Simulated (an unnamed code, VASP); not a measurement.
# One calculation of Cd3H2, two programs

```
Cd H
1.0
     3.93115    0.00000    0.00000
    -1.96558    3.40448    0.00000
     0.00000    0.00000    6.11623
Cd H
3 2
Direct
  0.00000 0.00000 0.00000
  0.33333 0.66667 0.64500
  0.66667 0.33333 0.35500
  0.33333 0.66667 0.24500
  0.66667 0.33333 0.75500
```

Alike in both runs: task relaxation of cell and atoms; functional PBE; k mesh 6 × 6 × 4; occupations gaussian, width 0.1 eV; no spin polarisation.

|  | VASP | unnamed code |
| --- | --- | --- |
| version | VASP 6.6.1 | unnamed code |
| potentials or method | VASP PAW PBE potentials, release 64 (Cd, H) | scalar-relativistic, plane waves, PAW |
| plane-wave cutoff (eV) | 600 | 420 |
| valence electrons in the cell | 38 | 62 |

```tsv
	VASP	unnamed code	unnamed code less VASP
gap on the k mesh at the Fermi level, each at its own relaxed structure (eV)	none	none	-
relaxed volume (Å³/atom)	16.63	16.74	+0.115
relaxed length of the cell vector where the two differ most in proportion (Å)	8.679	8.780	+0.1002
```

A gap of «none» marks a metal or a gap that the smearing closes. VASP's potentials hold 38 valence electrons a cell and the unnamed code's 62, so a difference there can come from the potentials and not from the codes.

Cost of the runs:

- unnamed code: 98 s of wall time on 1 thread of an Arm Neoverse V2, started by `dft run input.yaml --threads 1 --pin off --max-ram 2560MiB --backend cpu --events-out ev --progress --plain --runs-dir out`.

Each run was timed once on a host shared with other jobs, which can slow it. The unnamed code's time covers its whole relaxation, of 26 steps. The unnamed code was a development build. These times show the scale of the cost.
